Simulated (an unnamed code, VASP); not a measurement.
## GdSiSbH: VASP beside the unnamed code

INCAR

```
PREC = Accurate
ENCUT = 520
EDIFF = 1E-6
ISMEAR = -1
SIGMA = 0.1
LREAL = False
LASPH = True
NELM = 150
ALGO = Normal
ISIF = 2
LWAVE = False
LCHARG = False
ISPIN = 2
MAGMOM = 7.75 7.75 0 0 -0.01 -0.01 0 0
LORBIT = 11
LMAXMIX = 6
LDAU = True
LDAUTYPE = 2
LDAUL = 3 -1 -1 -1
LDAUU = 3.76 0 0 0
LDAUJ = 0 0 0 0
LDAUPRINT = 1
GGA = PE
NBANDS = 42
```

Contents of KPOINTS:

```
regular mesh
0
Gamma
  4 3 4
```

File POSCAR:

```
GdSiSbH
1.0
   -2.1396849500     -3.7060445500      0.0000000000
   -6.4190548600      3.7060445500      0.0000000000
    0.0000000000      0.0000000000     -5.2431857600
Gd H Si Sb
2 2 2 2
Direct
    0.0000000000      0.0000000000      0.0000000000
    0.5000000000      0.5000000000      0.0000000000
    0.0000000000      0.3333000000      0.1241000000
    0.5000000000      0.8333000000      0.1241000000
    0.0000000000      0.6667000000      0.5445000000
    0.5000000000      0.1667000000      0.5445000000
    0.0000000000      0.3333000000      0.4577000000
    0.5000000000      0.8333000000      0.4577000000
```

Input for the unnamed code:

```yaml
crystal:
  lattice:
    - [2.13968495, 3.70604455, 0.0]
    - [6.41905486, -3.70604455, 0.0]
    - [0.0, 0.0, 5.24318576]
  atoms:
    - { symbol: Gd, position: [0.0, 0.0, 0.0] }
    - { symbol: Gd, position: [0.5, 0.5, 0.0] }
    - { symbol: H, position: [0.0, 0.6667, 0.8759] }
    - { symbol: H, position: [0.5, 0.1667, 0.8759] }
    - { symbol: Si, position: [0.0, 0.3333, 0.4555] }
    - { symbol: Si, position: [0.5, 0.8333, 0.4555] }
    - { symbol: Sb, position: [0.0, 0.6667, 0.5423] }
    - { symbol: Sb, position: [0.5, 0.1667, 0.5423] }
kpoints:
  mp_grid: { grid: [4, 3, 4], shift: [0, 0, 0] }
  band_path:
    path:
      - [0.0, 0.0, 0.0]
      - [0.5000001, 0.4999999, 0.0]
      - [0.66666677, -1.0e-07, 0.0]
      - [0.0, 0.0, 0.0]
      - [0.0, 0.0, 0.5]
      - [0.5000001, 0.4999999, 0.5]
      - [0.66666677, -1.0e-07, 0.5]
      - [0.0, 0.0, 0.5]
      - [0.5000001, 0.4999999, 0.5]
      - [0.5000001, 0.4999999, 0.0]
      - [0.66666677, -1.0e-07, 0.5]
    npoints: 6
magnetization:
  spin_polarized: true
scf:
  occupations: { method: fermi_dirac }
  lower_state_search: "off"
  max_iter: 200
hamiltonian:
  pseudopotentials: { kind: paw }
  xc: pbe
  hubbard:
    projectors: all-electron-ortho-atomic
    sites: [{ species: Gd, l: f, u_eff: 3.76 }]
basis:
  ecutwfc: 420
  fft_grid_basis: typed
output:
  forces: true
  stress: true
  eigenvalues: true
  bader: true
  populations: true
  elf: true
  write_potential: true
  volumetric_format: npy
  dos:
    e_range: [-12, 8]
    de: 0.05
    projected: { site_lists: { Gd: [Gd], H: [H], Sb: [Sb], Si: [Si] } }
checkpoint:
  read: saved_state
```

Alike in both runs: task single point; functional PBE; k mesh 4 × 3 × 4; collinear spin; Hubbard terms Gd f U = 3.76 eV.

```csv
,VASP,unnamed code
version,VASP 6.6.1,unnamed code
potentials or method,"VASP PAW PBE potentials, release 64 (Gd, H, Si, Sb), cutoff 520 eV",PAW plane waves
occupations,"fermi-dirac, width 0.1 eV",fermi-dirac
valence electrons in the cell,56,76
```

```csv
,VASP,unnamed code,unnamed code less VASP
pressure (GPa),4.8,4.5,-0.23
rms of the force components (eV/Å),1.050,1.009,-0.0406
net moment per atom (μB),1.87,1.88,+0.005
size of the moment on the site where the two differ most (μB),6.98,7.04,+0.063
```

Site moments also hang on the region over which each program counts them. The programs project onto different local orbitals, so the same U acts differently, and such runs can settle in different states. VASP's potentials hold 56 valence electrons a cell and the unnamed code's 76, so a difference there can come from the potentials and not from the codes. The unnamed code's warnings: filled band counts differ across k points, structure snapped to symmetry.

The k mesh is coarse, so the values compare programs but aren't converged. Spin-orbit coupling is off throughout.
